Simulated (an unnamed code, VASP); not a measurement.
Two plane-wave programs on AlCu3

The input INCAR:

```
SYSTEM = AlCu3
ALGO = Fast
EDIFF = 1E-6
ENCUT = 520
ISIF = 2
ISMEAR = 0
LASPH = .True.
LCHARG = .False.
LREAL = .False.
LWAVE = .False.
NBANDS = 26
NELM = 100
PREC = Accurate
SIGMA = 0.15
```

KPOINTS

```
k-points
0
Gamma
  14 14 14
  0 0 0
```

Contents of POSCAR:

```
AlCu3
1.0
    0.0000000000      2.9590738520      2.9590738520
    2.9590738520      0.0000000000      2.9590738520
    2.9590738520      2.9590738520      0.0000000000
Al Cu
1 3
Direct
    0.0000000000      0.0000000000      0.0000000000
    0.5000000000      0.5000000000      0.5000000000
    0.2500000000      0.2500000000      0.2500000000
    0.7500000000      0.7500000000      0.7500000000
```

Input for the unnamed code:

```yaml
crystal:
  lattice:
    - [0.0, 2.959073852, 2.959073852]
    - [2.959073852, 0.0, 2.959073852]
    - [2.959073852, 2.959073852, 0.0]
  atoms:
    - { symbol: Al, position: [0.0, 0.0, 0.0] }
    - { symbol: Cu, position: [0.5, 0.5, 0.5] }
    - { symbol: Cu, position: [0.25, 0.25, 0.25] }
    - { symbol: Cu, position: [0.75, 0.75, 0.75] }
basis:
  ecutwfc: 520.0
kpoints:
  mp_grid: { grid: [14, 14, 14] }
hamiltonian:
  xc: lda
  pseudopotentials: { kind: paw, paw: { folder: soft_1 } }
scf:
  occupations: { method: gaussian, width: 0.15 }
output:
  forces: true
  stress: true
  eigenvalues: true
```

Alike in both runs: task single point; functional LDA; k mesh 14 × 14 × 14; occupations gaussian, width 0.15 eV; no spin polarisation.

|  | VASP | unnamed code |
| --- | --- | --- |
| version | VASP 6.6.1 | unnamed code |
| potentials or method | VASP PAW LDA potentials, release 64 (Al, Cu) | scalar-relativistic, plane waves, PAW |
| plane-wave cutoff (eV) | 520 | 520 |
| valence electrons in the cell | 36 | 60 |

```csv
,VASP,unnamed code,unnamed code less VASP
gap on the k mesh at the Fermi level (eV),none,none,-
pressure (GPa),-13.6,-14.4,-0.78
```

The unnamed code warns that its potentials were made for another functional, while VASP's fit it. LDA's correlation is that of Perdew and Zunger in VASP and of Perdew and Wang (1992) in the unnamed code. A gap of «none» marks a metal or a gap that the smearing closes. VASP's potentials hold 36 valence electrons a cell and the unnamed code's 60, so a difference there can come from the potentials and not from the codes.

Cost of the runs:

|  | unnamed code | VASP |
| --- | --- | --- |
| wall time | 18 s | not given |
| run on | 2 threads | 1 core |
| processor | Arm Neoverse N1 | AMD EPYC 7R13 (Zen 3) |
| launch command | `dft run input.yaml --threads 2 --pin off --max-ram 4096MiB --backend cpu --events-out ev --progress --plain --runs-dir out` | `mpirun -np 1 vasp_std > vasp.out` |

Each run was timed once on a host shared with other jobs, which can slow it. A time includes anything else that the run computed. The unnamed code was a development build. These times show the scale of the cost.
